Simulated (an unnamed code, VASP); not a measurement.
## Cd: VASP beside the unnamed code

```
Cd
1.0
     2.92859    0.00000    0.00000
    -1.46429    2.53623    0.00000
     0.00000    0.00000    5.82647
Cd
2
Direct
  0.33333 0.66667 0.25000
  0.66667 0.33333 0.75000
```

Change from the starting cell: volume scaled by 0.97.

Alike in both runs: task single point; functional PBEsol; k mesh 14 × 14 × 6; occupations fermi-dirac, width 0.03 eV; no spin polarisation.

```csv
,VASP,unnamed code
version,VASP 6.6.1,unnamed code
potentials or method,"VASP PAW PBE potentials, release 64 (Cd), cutoff 520 eV","all-electron LAPW, scalar-relativistic"
```

|  | VASP | unnamed code | unnamed code less VASP |
| --- | --- | --- | --- |
| pressure (GPa) | -0.2 | -0.6 | -0.38 |
| traceless stress, the component that is largest in VASP (GPa) | -0.77 | -0.58 | +0.189 |

VASP's potentials were made for PBE, not for PBEsol. The unnamed code ran all-electron here, and VASP with PAW potentials.

Run times:

- unnamed code: 27 s of wall time on 1 thread of an Arm Neoverse V1, started by `dft run input.yaml --threads 1 --pin off --max-ram 2048MiB --backend cpu --events-out ev --progress --plain --runs-dir out`.

Each time is that of a single run on a shared host, so it is rough. A run may also have computed things that aren't shown. The unnamed code was a development build.
